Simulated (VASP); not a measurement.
Ru: single point with r2SCAN

Crystal: Ru.

```
CELL_PARAMETERS angstrom
2.70238 0.00000 0.00000
-1.35119 2.34033 0.00000
0.00000 0.00000 4.26591
ATOMIC_POSITIONS crystal
Ru 0.33333 0.66667 0.25000
Ru 0.66667 0.33333 0.75000
```

```yaml
Program: VASP 6.6.1
Task: single point
Functional: r2SCAN
Potentials_or_basis: VASP PAW PBE potentials, release 64 (Ru_pv)
Cutoff: 550 eV
k_mesh: 18 × 18 × 10
Occupations: gaussian, width 0.1 eV
Spin: no spin polarisation
```

- Pressure: 1.5 GPa
- Band gap on the k mesh: zero (bands 14 and 15 overlap by 3.29 eV)

Stress tensor (GPa, compression positive):
```
1.48 0.00 0.00
0.00 1.48 0.00
0.00 0.00 1.65
```

Levels at points of the mesh, in eV from the Fermi level:
```tsv
k point	band 10	band 11	band 12	band 13	band 14	band 15	band 16	band 17	band 18	band 19
(0.00, 0.00, 0.00)	-2.72	-2.51	-2.00	-2.00	-1.48	-1.48	1.25	1.25	1.40	8.42
(0.50, 0.00, 0.00)	-3.19	-2.17	-1.88	-1.57	1.49	1.93	2.03	4.27	6.46	8.42
(0.00, 0.00, 0.50)	-2.91	-2.91	-2.91	-2.83	-2.83	0.58	0.58	0.58	0.58	8.42
(0.50, 0.00, 0.50)	-4.77	-1.12	-1.12	0.48	0.48	1.76	1.76	3.57	3.57	8.42
```

It took 5.3 min on 1 thread of Intel Xeon 8481C, with other jobs on the host, peak memory 0.24 GiB.

Caveat: the PAW data sets were made with another functional, which shifts forces and pressure a little.
